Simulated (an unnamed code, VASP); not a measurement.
Given: the input of a run of VASP 6.6.1 on Sr.

Contents of POSCAR:

```
Sr
1.0
    0.0000000000      3.0012321217      3.0012321217
    3.0012321217      0.0000000000      3.0012321217
    3.0012321217      3.0012321217      0.0000000000
Sr
1
Direct
    0.0000000000      0.0000000000      0.0000000000
```

The input INCAR.step1:

```
PREC = Accurate
ENCUT = 520
EDIFF = 1E-5
ISMEAR = -1
SIGMA = 0.05
LREAL = F
LASPH = T
NELM = 100
ALGO = Normal
ISIF = 2
LWAVE = T
LCHARG = F
GGA = PE
NBANDS = 11
```

File INCAR.step2:

```
PREC = Accurate
ENCUT = 520
EDIFF = 1E-6
ISMEAR = -1
SIGMA = 0.05
LREAL = F
LASPH = T
NELM = 100
ALGO = Normal
ISIF = 2
LWAVE = F
LCHARG = F
GGA = PE
LHFCALC = T
AEXX = 0.25
PRECFOCK = Normal
ISTART = 1
NBANDS = 11
```

Contents of KPOINTS:

```
regular mesh
0
Gamma
  4 4 4
```

Potentials or basis: VASP PAW PBE potentials, release 64 (Sr_sv).

Run with:

```console
$ cat potpaw_PBE.64/Sr_sv/POTCAR > POTCAR
$ cp INCAR.step1 INCAR
$ mpirun -np 1 vasp_std > vasp.out
$ cp INCAR.step2 INCAR
$ mpirun -np 1 vasp_std > vasp.out
```

Task: Set up the same calculation for the unnamed code. Potentials there: unnamed-code PAW.

Result: As run (the cutoff follows the program's own potentials):

File input:

```
crystal:
  lattice:
    - [0.0, 3.0012321217, 3.0012321217]
    - [3.0012321217, 0.0, 3.0012321217]
    - [3.0012321217, 3.0012321217, 0.0]
  atoms:
    - { symbol: Sr, position: [0.0, 0.0, 0.0] }
hamiltonian:
  xc: pbe0
  pseudopotentials: { kind: paw }
kpoints:
  mp_grid: { grid: [4, 4, 4] }
scf:
  occupations: { method: fermi_dirac, width: 0.05 }
output:
  forces: true
  stress: true
  eigenvalues: true
```

Both were run:

|  | VASP | unnamed code | unnamed code less VASP |
| --- | --- | --- | --- |
| gap on the k mesh at the Fermi level (eV) | none | none | - |
| pressure (GPa) | 1.0 | 1.0 | +0.07 |

A gap of «none» marks a metal or a gap that the smearing closes.

The k mesh is coarse, so the values compare programs but aren't converged.

Run times:

|  | VASP | unnamed code |
| --- | --- | --- |
| wall time | not given | 20 s |
| run on | 1 core | 2 threads |
| processor | Intel Xeon Platinum 8488C (Sapphire Rapids) | AMD EPYC 7R13 (Zen 3) |
| GPUs | none | 1 NVIDIA H100 GPU |
| launch command | `mpirun -np 1 vasp_std > vasp.out` | not recorded |

Each time is that of a single run on a shared host, so it is rough. A time includes anything else that the run computed. The unnamed code was a development build. These times show the scale of the cost.
